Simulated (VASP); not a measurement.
# Mg7Cr16O32 (a cell with a defect) in VASP: single point with PBE+U

Aim: the single point of Mg7Cr16O32 (a cell with a defect) with PBE+U.

Everything below comes from runs of VASP 6.6.1. Logs are shortened: lines on timing, memory, paths and dates and some standing lists are left out, and cuts for length are marked.

## (1) The cell of the first run

The cell holds a defect, 55 atoms: a = 8.511 Å, b = 8.511 Å, c = 8.511 Å, α = 90.00°, β = 90.00°, γ = 90.00°.

## (2) Single point, PBE+U, collinear spin, antiferromagnetic start

Contents of INCAR:

```
PREC = Accurate ; ENCUT = 520
EDIFF = 1E-6 ; ISMEAR = 0
SIGMA = 0.02 ; LREAL = Auto
LASPH = True ; NELM = 200
ALGO = Normal ; ISIF = 2
LWAVE = False ; LCHARG = False
ISPIN = 2 ; MAGMOM = 0 0 0 0 0 0 0 3 3 3 3 -3 -3 -3 -3 3 3 3 3 -3 -3 -3 -3 0 0 0 0 0 0 0 0 0 0 0 0 0 0 0 0 0 0 0 0 0 0 0 0 0 0 0 0 0 0 0 0
LORBIT = 11 ; LMAXMIX = 4
LDAU = True ; LDAUTYPE = 2
LDAUL = -1 2 -1 ; LDAUU = 0 3.7 0
LDAUJ = 0 0 0 ; LDAUPRINT = 1
GGA = PE ; NELECT = 400.0
NBANDS = 236 ; GGA_COMPAT = False
```

Contents of KPOINTS:

```
regular mesh
0
Gamma
  1 1 1
```

Contents of POSCAR:

```
Mg7Cr16O32
1.0
    8.5106352000      0.0000000000      0.0000000000
    0.0000000000      8.5106352000      0.0000000000
    0.0000000000      0.0000000000      8.5106352000
Mg Cr O
7 16 32
Direct
    0.5000000470      0.5000000470      0.0000000000
    0.5000000470      0.0000000000      0.5000000470
    0.0000000000      0.5000000470      0.5000000470
    0.2449568042      0.2449568042      0.2447501216
    0.7550432898      0.7550432898      0.2447501216
    0.7550432898      0.2449568042      0.7552498549
    0.2449568042      0.7550432898      0.7552498549
    0.6246815749      0.6246815749      0.6247365649
    0.1254073256      0.1254073256      0.6266336031
    0.1255027357      0.6268217207      0.1255503232
    0.6268217207      0.1255027357      0.1255503232
    0.6246815749      0.3753184016      0.3752634116
    0.1254073256      0.8745926509      0.3733663734
    0.1255027357      0.3731783733      0.8744497708
    0.6268216032      0.8744972408      0.8744497708
    0.3753184016      0.3753184016      0.6247365649
    0.8745926509      0.8745926509      0.6266336031
    0.8744972408      0.3731783733      0.1255503232
    0.3731783733      0.8744972408      0.1255503232
    0.3753184016      0.6246815749      0.3752634116
    0.8745926509      0.1254073256      0.3733663734
    0.8744972408      0.6268216032      0.8744497708
    0.3731783733      0.1255027357      0.8744497708
    0.8543215435      0.8543215435      0.8551794113
    0.3660138082      0.3660138082      0.8626897790
    0.3655657806      0.8621127363      0.3665368009
    0.8621127363      0.3655657806      0.3665368009
    0.3855037753      0.6144962012      0.6152458514
    0.8871492929      0.1128506836      0.6149826514
    0.8871382479      0.6142069161      0.1135418188
    0.3857930604      0.1128617286      0.1135418188
    0.6339861683      0.6339861683      0.8626897790
    0.1456784330      0.1456784330      0.8551794113
    0.1378872402      0.6344343134      0.3665368009
    0.6344343134      0.1378872402      0.3665368009
    0.6144962012      0.3855037753      0.6152458514
    0.1128506836      0.8871492929      0.6149826514
    0.1128617286      0.3857930604      0.1135418188
    0.6142069161      0.8871382479      0.1135418188
    0.8621127363      0.6344343134      0.6334631756
    0.3655657806      0.1378872402      0.6334631756
    0.3660138082      0.6339861683      0.1373101975
    0.8543215435      0.1456784330      0.1448206827
    0.3855037753      0.3855037753      0.3847541251
    0.8871492929      0.8871492929      0.3850174426
    0.8871382479      0.3857930604      0.8864582752
    0.3857930604      0.8871382479      0.8864582752
    0.6344343134      0.8621127363      0.6334631756
    0.1378872402      0.3655657806      0.6334631756
    0.1456784330      0.8543215435      0.1448206827
    0.6339861683      0.3660138082      0.1373101975
    0.6144962012      0.6144962012      0.3847541251
    0.1128506836      0.1128506836      0.3850174426
    0.1128617286      0.6142069161      0.8864582752
    0.6142069161      0.1128617286      0.8864582752
```

Potentials or basis: VASP PAW PBE potentials, release 64 (Mg, Cr_pv, O).

Launch:

```sh
$ cat potpaw_PBE.64/Mg/POTCAR potpaw_PBE.64/Cr_pv/POTCAR potpaw_PBE.64/O/POTCAR > POTCAR
$ mpirun -np 1 vasp_gam > vasp.out
```

OUTCAR:

```text
PREC = Accurate
   ENCUT = 520
   EDIFF = 1E-6
   ISMEAR = 0
   LREAL = Auto
   LASPH = True
   NELM = 200
   ISIF = 2
   ISPIN = 2
   LORBIT = 11
   GGA = PE
   NELECT = 400.0

 ion  position               nearest neighbor table
   1  0.500  0.500  0.000-  32 1.99  42 1.99  51 1.99  25 1.99
   2  0.500  0.000  0.500-  41 1.99  48 1.99  35 1.99  26 1.99
   3  0.000  0.500  0.500-  49 1.99  40 1.99  34 1.99  27 1.99
   4  0.245  0.245  0.245-  31 1.99  38 1.99  53 1.99  44 2.07
   5  0.755  0.755  0.245-  30 1.99  39 1.99  45 1.99  52 2.07
   6  0.755  0.245  0.755-  46 1.99  55 1.99  29 1.99  36 2.07
   7  0.245  0.755  0.755-  47 1.99  54 1.99  37 1.99  28 2.07
   8  0.625  0.625  0.625-  40 2.02  48 2.02  32 2.03  28 2.04  36 2.04  52 2.05  16 3.00  12 3.00
                            20 3.00  15 3.01  22 3.01  17 3.01
   9  0.125  0.125  0.627-  33 1.96  29 2.03  37 2.03  41 2.05  49 2.05  53 2.06  14 2.98  23 2.98
                            16 3.01  17 3.02  21 3.03  13 3.03
  10  0.126  0.627  0.126-  50 1.95  30 2.03  54 2.04  42 2.05  34 2.05  38 2.06  19 2.98  13 2.98
                            20 3.01  22 3.02  18 3.04  14 3.04
  11  0.627  0.126  0.126-  43 1.95  39 2.03  55 2.04  51 2.05  35 2.05  31 2.06  18 2.98  21 2.98
                            12 3.01  15 3.02  19 3.04  23 3.04
  12  0.625  0.375  0.375-  27 2.02  35 2.02  51 2.03  44 2.04  52 2.04  36 2.05  20 3.00  16 3.00
                             8 3.00  18 3.01  11 3.01  21 3.01
[... 40 lines left out ...]
  42  0.366  0.634  0.137-   1 1.99  20 2.03  10 2.05  19 2.05
  43  0.854  0.146  0.145-  11 1.95  18 1.95  21 1.96
  44  0.386  0.386  0.385-  12 2.04  20 2.04  16 2.05   4 2.07
  45  0.887  0.887  0.385-   5 1.99  13 2.03  21 2.03  17 2.06
  46  0.887  0.386  0.886-   6 1.99  14 2.03  18 2.04  22 2.06
  47  0.386  0.887  0.886-   7 1.99  23 2.03  19 2.04  15 2.06
  48  0.634  0.862  0.633-   2 1.99   8 2.02  17 2.05  15 2.05
  49  0.138  0.366  0.633-   3 1.99  16 2.02   9 2.05  14 2.05
  50  0.146  0.854  0.145-  10 1.95  19 1.95  13 1.96
  51  0.634  0.366  0.137-   1 1.99  12 2.03  11 2.05  18 2.05
  52  0.614  0.614  0.385-  12 2.04  20 2.04   8 2.05   5 2.07
  53  0.113  0.113  0.385-   4 1.99  13 2.03  21 2.03   9 2.06
  54  0.113  0.614  0.886-   7 1.99  22 2.03  10 2.04  14 2.06
  55  0.614  0.113  0.886-   6 1.99  15 2.03  11 2.04  23 2.06

  LATTYP: Found a simple cubic cell.
 ALAT       =     8.5106352000

  Lattice vectors:

 A1 = (   8.5106352000,   0.0000000000,   0.0000000000)
 A2 = (   0.0000000000,   8.5106352000,   0.0000000000)
 A3 = (   0.0000000000,   0.0000000000,   8.5106352000)

Analysis of symmetry for initial positions (statically):
=====================================================================
 Subroutine PRICEL returns:
 Original cell was already a primitive cell.

 Routine SETGRP: Setting up the symmetry group for a
 simple cubic supercell.

 Subroutine GETGRP returns: Found  8 space group operations
 (whereof  8 operations were pure point group operations)
 out of a pool of 48 trial point group operations.

The static configuration has the point symmetry D_2d.

Analysis of symmetry for dynamics (positions and initial velocities):
=====================================================================
 Subroutine PRICEL returns:
 Original cell was already a primitive cell.

 Routine SETGRP: Setting up the symmetry group for a
 simple cubic supercell.

 Subroutine GETGRP returns: Found  8 space group operations
 (whereof  8 operations were pure point group operations)
 out of a pool of 48 trial point group operations.

The dynamic configuration has the point symmetry D_2d.

[... 219 lines left out ...]
 LDA+U is selected, type is set to LDAUTYPE =  2
   angular momentum for each species LDAUL =    -1    2   -1
   U (eV)           for each species LDAUU =   0.0  3.7  0.0
   J (eV)           for each species LDAUJ =   0.0  0.0  0.0
   GGA     = PE    functional components
   LHFCALC =     F    Hartree Fock is set to
   AEXX    =    0.0000 exact exchange contribution
   IVDW    =     0    specifies the selected vdW correction
   LEPSILON=     F    determine dielectric tensor
   LRPA    =     F    only Hartree local field effects (RPA)
 spin polarized calculation
 Gauss-broadening in eV      SIGMA  =   0.02
  energy-cutoff  :      520.00
  volume of cell :      616.43
 maximum number of plane-waves:      8332
 NGX is ok and might be reduce to    64
   NGX = 31   NGY = 31   NGZ = 31

atom =   8  type =  2  l = 2

 onsite density matrix

spin component  1
[... 512 lines left out ...]
  o =  0.0413  v = -0.0852  0.9665  0.0227  0.2378 -0.0403  0.0000  0.0000  0.0000  0.0000  0.0000      0.0000  0.0000  0.0000  0.0000  0.0000  0.0000  0.0000  0.0000  0.0000  0.0000
  o =  0.0470  v =  0.5832 -0.1452 -0.0342  0.7982 -0.0235  0.0000  0.0000  0.0000  0.0000  0.0000      0.0000  0.0000  0.0000  0.0000  0.0000  0.0000  0.0000  0.0000  0.0000  0.0000
  o =  0.0552  v =  0.8024  0.2107 -0.0636 -0.5481  0.0858  0.0000  0.0000  0.0000  0.0000  0.0000      0.0000  0.0000  0.0000  0.0000  0.0000  0.0000  0.0000  0.0000  0.0000  0.0000
  o =  0.1947  v =  0.0438 -0.0055  0.9161  0.0180  0.3982  0.0000  0.0000  0.0000  0.0000  0.0000      0.0000  0.0000  0.0000  0.0000  0.0000  0.0000  0.0000  0.0000  0.0000  0.0000
  o =  0.2276  v = -0.0833  0.0216 -0.3938  0.0748  0.9121  0.0000  0.0000  0.0000  0.0000  0.0000      0.0000  0.0000  0.0000  0.0000  0.0000  0.0000  0.0000  0.0000  0.0000  0.0000
  o =  0.2766  v =  0.0000  0.0000  0.0000  0.0000  0.0000 -0.0058 -0.0037 -0.7926 -0.0256 -0.6092      0.0000  0.0000  0.0000  0.0000  0.0000  0.0000  0.0000  0.0000  0.0000  0.0000
  o =  0.3162  v =  0.0000  0.0000  0.0000  0.0000  0.0000  0.0580 -0.0319  0.6080 -0.0592 -0.7890      0.0000  0.0000  0.0000  0.0000  0.0000  0.0000  0.0000  0.0000  0.0000  0.0000
  o =  0.9478  v =  0.0000  0.0000  0.0000  0.0000  0.0000  0.0638 -0.9412 -0.0234 -0.3273  0.0493      0.0000  0.0000  0.0000  0.0000  0.0000  0.0000  0.0000  0.0000  0.0000  0.0000
  o =  0.9498  v =  0.0000  0.0000  0.0000  0.0000  0.0000 -0.6934  0.1942  0.0200 -0.6936  0.0086      0.0000  0.0000  0.0000  0.0000  0.0000  0.0000  0.0000  0.0000  0.0000  0.0000
  o =  0.9549  v =  0.0000  0.0000  0.0000  0.0000  0.0000  0.7154  0.2747 -0.0343 -0.6385  0.0630      0.0000  0.0000  0.0000  0.0000  0.0000  0.0000  0.0000  0.0000  0.0000  0.0000

 number of electron     400.0000245 magnetization      -0.0000000

 Free energy of the ion-electron system (eV)
  ---------------------------------------------------
  ext. energy  EPLUGINS =         0.00000000
  ---------------------------------------------------
  free energy    TOTEN  =      -398.22086829 eV

  energy without entropy =     -398.22086829  energy(sigma->0) =     -398.22086829

 E-fermi :   4.1360     XC(G=0): -10.8176

 val. band max:        4.0391223876   @ k =   0.0000   0.0000   0.0000
 cond. band min:       6.6898821074   @ k =   0.0000   0.0000   0.0000
 fundamental gap:      2.6507597198
 Fermi energy:         4.1360183615

 spin component 1

 k-point     1 :       0.0000    0.0000    0.0000
  band No.  band energies     occupation
      1     -39.9724      1.00000
      2     -39.9393      1.00000
      3     -39.8866      1.00000
      4     -39.8845      1.00000
      5     -39.8779      1.00000
      6     -39.8604      1.00000
[... 204 lines left out ...]
    211       7.8039      0.00000
    212       7.8073      0.00000
 Fermi energy:         4.1360183615

 spin component 2

 k-point     1 :       0.0000    0.0000    0.0000
  band No.  band energies     occupation
      1     -39.9724      1.00000
      2     -39.9393      1.00000
      3     -39.8866      1.00000
      4     -39.8845      1.00000
      5     -39.8779      1.00000
      6     -39.8604      1.00000
[... 204 lines left out ...]
    211       7.8039      0.00000
    212       7.8074      0.00000
 [bands above 212 left out]

------------------------ aborting loop because EDIFF is reached ----------------------------------------

  FORCE on cell =-STRESS in cart. coord.  units (eV):
  Direction    XX          YY          ZZ          XY          YZ          ZX
  --------------------------------------------------------------------------------------
  -------------------------------------------------------------------------------------
  Total       15.8403865     15.8403865     11.7898824      0.0000000      0.0000000      0.0000000
  in kB       41.1709066     41.1709066     30.6432010      0.0000000      0.0000000      0.0000000
  external PRESSURE =      37.6616714 kB  Pullay stress =       0.0000000 kB

 VOLUME and BASIS-vectors are now :
 -----------------------------------------------------------------------------
  energy-cutoff  :      520.00
  volume of cell :      616.43
      direct lattice vectors                 reciprocal lattice vectors
     8.510635200  0.000000000  0.000000000     0.117500043  0.000000000  0.000000000
     0.000000000  8.510635200  0.000000000     0.000000000  0.117500043  0.000000000
     0.000000000  0.000000000  8.510635200     0.000000000  0.000000000  0.117500043

 POSITION                                       TOTAL-FORCE (eV/Angst)
 -----------------------------------------------------------------------------------
      4.25532      4.25532      0.00000        -0.000000     -0.000000     -0.000000
      4.25532      0.00000      4.25532        -0.000000     -0.000000     -0.000000
      0.00000      4.25532      4.25532        -0.000000     -0.000000     -0.000000
      2.08474      2.08474      2.08298        -0.002072     -0.002072     -0.001249
      6.42590      6.42590      2.08298         0.002072      0.002072     -0.001249
      6.42590      2.08474      6.42766         0.002072     -0.002072      0.001249
[... 47 lines left out ...]
      0.96053      5.22729      7.54432         0.137839      0.066895     -0.127824
      5.22729      0.96053      7.54432         0.066895      0.137839     -0.127824
 -----------------------------------------------------------------------------------
    total drift:                                0.002160      0.002160     -0.007009

  FREE ENERGIE OF THE ION-ELECTRON SYSTEM (eV)
  ---------------------------------------------------
  free  energy   TOTEN  =      -398.2208682868 eV

  energy  without entropy=     -398.2208682868  energy(sigma->0) =     -398.22086829

 total charge

# of ion       s       p       d       tot
------------------------------------------
    1        0.158   0.173   0.071   0.403
    2        0.157   0.172   0.071   0.400
    3        0.157   0.172   0.071   0.400
    4        0.154   0.166   0.068   0.387
    5        0.154   0.166   0.068   0.387
    6        0.154   0.166   0.068   0.387
[... 47 lines left out ...]
   54        1.549   3.524   0.000   5.073
   55        1.549   3.524   0.000   5.073
--------------------------------------------------
tot         55.397 215.017  64.138 334.552

 magnetization (x)

# of ion       s       p       d       tot
------------------------------------------
    1        0.000   0.000   0.000   0.000
    2        0.000   0.000   0.000   0.000
    3        0.000   0.000   0.000   0.000
    4       -0.000  -0.000  -0.000  -0.001
    5       -0.000  -0.000  -0.000  -0.001
    6        0.000   0.000   0.000   0.001
[... 47 lines left out ...]
   54        0.001   0.004   0.000   0.005
   55        0.001   0.004   0.000   0.005
--------------------------------------------------
tot          0.000   0.000   0.000   0.000
```

Wall time 12 min (1 thread of Intel Xeon Platinum 8375C at 2.90GHz (Ice Lake), shared host); peak memory 0.79 GiB.

What came out:

- Free energy: -398.2209 eV
- Largest force: 0.257 eV/Å
- Net moment: 0.00 μB per cell
- Site moments: Mg +0.00, -0.00 (each value once); Cr +2.93, +2.92, -2.93, -2.92 (each value once); O +0.01, -0.01 (each value once) μB
- Valence electrons inside the program's atomic spheres: Mg 0.40, 0.39 (each value once); Cr 10.59, 10.61 (each value once); O 5.05, 5.07, 5.06 (each value once)

Forces in eV/Å, atoms in the order of the input:
```
Mg   0.000  0.000  0.000
Mg   0.000  0.000  0.000
Mg   0.000  0.000  0.000
Mg  -0.002 -0.002 -0.001
Mg   0.002  0.002 -0.001
Mg   0.002 -0.002  0.001
Mg  -0.002  0.002  0.001
Cr  -0.009 -0.009 -0.010
Cr  -0.006 -0.006 -0.069
Cr  -0.006 -0.082 -0.007
Cr  -0.082 -0.006 -0.007
Cr  -0.009  0.009  0.010
Cr  -0.006  0.006  0.069
Cr  -0.006  0.082  0.007
Cr  -0.082  0.006  0.007
Cr   0.009  0.009 -0.010
Cr   0.006  0.006 -0.069
Cr   0.006  0.082 -0.007
Cr   0.082  0.006 -0.007
Cr   0.009 -0.009  0.010
Cr   0.006 -0.006  0.069
Cr   0.006 -0.082  0.007
Cr   0.082 -0.006  0.007
O    0.152  0.152  0.140
O    0.127  0.127  0.127
O    0.132  0.134  0.122
O    0.134  0.132  0.122
O   -0.118  0.118  0.108
O   -0.139  0.139  0.062
O   -0.138  0.067  0.128
O   -0.067  0.138  0.128
O   -0.127 -0.127  0.127
O   -0.152 -0.152  0.140
O   -0.134 -0.132  0.122
O   -0.132 -0.134  0.122
O    0.118 -0.118  0.108
O    0.139 -0.139  0.062
O    0.138 -0.067  0.128
O    0.067 -0.138  0.128
O    0.134 -0.132 -0.122
O    0.132 -0.134 -0.122
O    0.127 -0.127 -0.127
O    0.152 -0.152 -0.140
O   -0.118 -0.118 -0.108
O   -0.139 -0.139 -0.062
O   -0.138 -0.067 -0.128
O   -0.067 -0.138 -0.128
O   -0.132  0.134 -0.122
O   -0.134  0.132 -0.122
O   -0.152  0.152 -0.140
O   -0.127  0.127 -0.127
O    0.118  0.118 -0.108
O    0.139  0.139 -0.062
O    0.138  0.067 -0.128
O    0.067  0.138 -0.128
```

Levels at points of the mesh, in eV from the Fermi level:
Spin up:
```
           k point  band 198  band 199  band 200  band 201  band 202  band 203
(0.00, 0.00, 0.00)     -0.44     -0.22     -0.10      2.55      2.67      2.68
```
Spin down:
| k point | band 196 | band 197 | band 198 | band 199 | band 200 | band 201 | band 202 | band 203 | band 204 | band 205 |
| --- | --- | --- | --- | --- | --- | --- | --- | --- | --- | --- |
| (0.00, 0.00, 0.00) | -0.61 | -0.51 | -0.44 | -0.22 | -0.10 | 2.55 | 2.67 | 2.68 | 2.79 | 3.00 |

Eigenvalues of the final occupation matrices:
```tsv
site	spin	trace	eigenvalues
site 8 d	1	3.44	0.29 0.30 0.95 0.95 0.95
site 8 d	2	0.56	0.05 0.05 0.05 0.21 0.21
site 9 d	1	3.44	0.27 0.32 0.95 0.95 0.95
site 9 d	2	0.57	0.04 0.05 0.05 0.20 0.22
site 10 d	1	3.45	0.28 0.32 0.95 0.95 0.95
site 10 d	2	0.57	0.04 0.05 0.06 0.19 0.23
site 11 d	1	3.45	0.28 0.32 0.95 0.95 0.95
site 11 d	2	0.57	0.04 0.05 0.06 0.19 0.23
site 12 d	1	0.56	0.05 0.05 0.05 0.21 0.21
site 12 d	2	3.44	0.29 0.30 0.95 0.95 0.95
site 13 d	1	0.57	0.04 0.05 0.05 0.20 0.22
site 13 d	2	3.44	0.27 0.32 0.95 0.95 0.95
```

Caveat: the k points lie up to 0.74 Å⁻¹ apart; the cell carries a net charge on a neutralising background, which shifts energy and pressure; the cell is charged against a uniform background, so pressure and absolute levels hang on convention.
